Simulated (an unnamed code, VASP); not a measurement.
## Two plane-wave programs on NbN

Contents of INCAR:

```
ALGO = Normal
EDIFF = 1E-7
EDIFFG = -0.02
ENCUT = 520
GGA = PE
GGA_COMPAT = F
IBRION = 2
ISIF = 2
ISMEAR = -1
ISPIN = 2
KPAR = 4
LASPH = T
LCHARG = F
LMAXMIX = 4
LORBIT = 11
LREAL = F
LWAVE = F
MAGMOM = 2 0
NELM = 200
NELMIN = 4
NSW = 80
PREC = Accurate
SIGMA = 0.05
```

The input KPOINTS:

```
k-points
0
Gamma
  18 18 18
```

Contents of POSCAR:

```
NbN
1.0
    0.0000000000      2.2090335361      2.2090335361
    2.2090335361      0.0000000000      2.2090335361
    2.2090335361      2.2090335361      0.0000000000
Nb N
1 1
Direct
    0.5000000000      0.5000000000      0.5000000000
    0.0000000000      0.0000000000      0.0000000000
```

Input for the unnamed code:

```yaml
crystal:
  lattice:
    - [0.0, 2.2090335361, 2.2090335361]
    - [2.2090335361, 0.0, 2.2090335361]
    - [2.2090335361, 2.2090335361, 0.0]
  atoms:
    - { symbol: Nb, position: [0.5, 0.5, 0.5], spin: 2.0 }
    - { symbol: "N", position: [0.0, 0.0, 0.0] }
magnetization:
  spin_polarized: true
kpoints:
  mp_grid: { grid: [18, 18, 18] }
scf:
  occupations: { method: fermi_dirac, width: 0.05 }
hamiltonian:
  xc: pbe
  pseudopotentials: { kind: paw }
output:
  forces: true
  stress: true
  populations: true
  efg:
    quadrupole_moments_barn: { Nb: -0.32, "N": 0.02044 }
    contact_densities: true
relax:
  f_tol: 0.02
  max_steps: 60
```

Change from the starting cell: volume scaled by 1.02, ions relaxed.

Alike in both runs: task relaxation of the atoms; functional PBE; k mesh 18 × 18 × 18; occupations fermi-dirac, width 0.05 eV; collinear spin.

|  | VASP | unnamed code |
| --- | --- | --- |
| version | VASP 6.6.1 | unnamed code |
| potentials or method | VASP PAW PBE potentials, release 64 (Nb_sv, N) | plane-wave PAW, scalar-relativistic |
| plane-wave cutoff (eV) | 520 | 420 |
| valence electrons in the cell | 18 | 18 |

```csv
,VASP,unnamed code,unnamed code less VASP
net moment per atom (μB),0.00,0.00,0.000
```

The unnamed code's warnings: seeded moment not kept, stress scf threshold loose.

Noted on VASP's run: the relaxation stopped at its first step, so nothing moved.

Time and hardware:

- unnamed code: 11 s of wall time on 1 thread of an Intel Xeon Platinum 8488C (Sapphire Rapids), started by `dft run input.yaml --threads 1 --pin off --max-ram 3072MiB --backend cpu --events-out ev --progress --plain --runs-dir out`.

Each run was timed once on a host shared with other jobs, which can slow it. The unnamed code's time covers its whole relaxation. The unnamed code was a development build. These times show the scale of the cost.
